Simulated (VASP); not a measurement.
A run of VASP 6.6.1 is set up as follows.

Contents of INCAR:

```
SYSTEM = As
PREC     = Accurate       ! precision mode
ENCUT    = 520            ! plane-wave cutoff, eV
EDIFF    = 1E-8           ! SCF threshold, eV
ISMEAR   = -1             ! smearing method
SIGMA    = 0.03           ! smearing width, eV
LREAL    = .False.        ! projectors in reciprocal space
LASPH    = .True.         ! aspherical terms in the spheres
NELM     = 80             ! most SCF steps
ALGO     = Normal         ! electronic algorithm
ISIF     = 2              ! what is computed and relaxed
LWAVE    = .False.        ! write WAVECAR
LCHARG   = .False.        ! write CHGCAR
GGA      = PE             ! functional
LEFG     = .True.       
NBANDS   = 8              ! bands
```

Contents of KPOINTS:

```
regular mesh
0
Gamma
  13 13 13
  0 0 0
```

Contents of POSCAR:

```
As
1.0
    2.7473769336      0.0000000000      0.0000000000
    0.0000000000      2.7473769336      0.0000000000
    0.0000000000      0.0000000000      2.7473769336
As
1
Direct
    0.0000000000      0.0000000000      0.0000000000
```

Potentials or basis: VASP PAW PBE potentials, release 64 (As).

Run with:

```sh
$ cat potpaw_PBE.64/As/POTCAR > POTCAR
$ mpirun -np 1 vasp_std > vasp.out
```

Problem. Estimate the pressure.

Solution. -1.4 GPa.

Caveat: without QUAD_EFG the Cq values of the log hold for a quadrupole moment of 1 mb, not for the nuclei.

Timing: the VASP run behind this took 8.4 s (wall time) on one MPI rank of AMD EPYC 7R43 (Zen 3). The host was shared, so the time is rough.
